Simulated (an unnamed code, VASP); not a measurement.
# One calculation of BP, two programs

```
B P
1.0
     0.00000    2.26900    2.22362
     2.26900    0.00000    2.22362
     2.26900    2.26900    0.00000
B P
1 1
Direct
  0.00000 0.00000 0.00000
  0.25000 0.25000 0.25000
```

Change from the starting cell: z stretched by -2 %, ions relaxed.

Alike in both runs: functional PBE; k mesh 16 × 16 × 16; occupations fermi-dirac, width 0.02 eV; no spin polarisation.

The unnamed code relaxed the structure, and its values are those at the end. VASP's run is a single point on that final structure, the one shown.

|  | VASP | unnamed code |
| --- | --- | --- |
| version | VASP 6.6.1 | unnamed code |
| potentials or method | VASP PAW PBE potentials, release 64 (B, P) | plane-wave PAW, scalar-relativistic |
| plane-wave cutoff (eV) | 500 | 420 |
| valence electrons in the cell | 8 | 8 |

|  | VASP | unnamed code | unnamed code less VASP |
| --- | --- | --- | --- |
| gap on the k mesh at the Fermi level (eV) | 0.91 | 0.92 | +0.005 |
| pressure (GPa) | 4.4 | 4.6 | +0.25 |

The unnamed code's warnings: stress scf threshold loose.

Cost of the runs:

- unnamed code: 37 s of wall time on 1 thread of an Intel Xeon at 2.5 GHz (Skylake/Cascade Lake), started by `dft run input.yaml --threads 1 --pin off --max-ram 3072MiB --backend cpu --events-out ev --progress --plain --runs-dir out`.

Each time is that of a single run on a shared host, so it is rough. The unnamed code's time covers its whole relaxation. The unnamed code was a development build. These times show the scale of the cost.
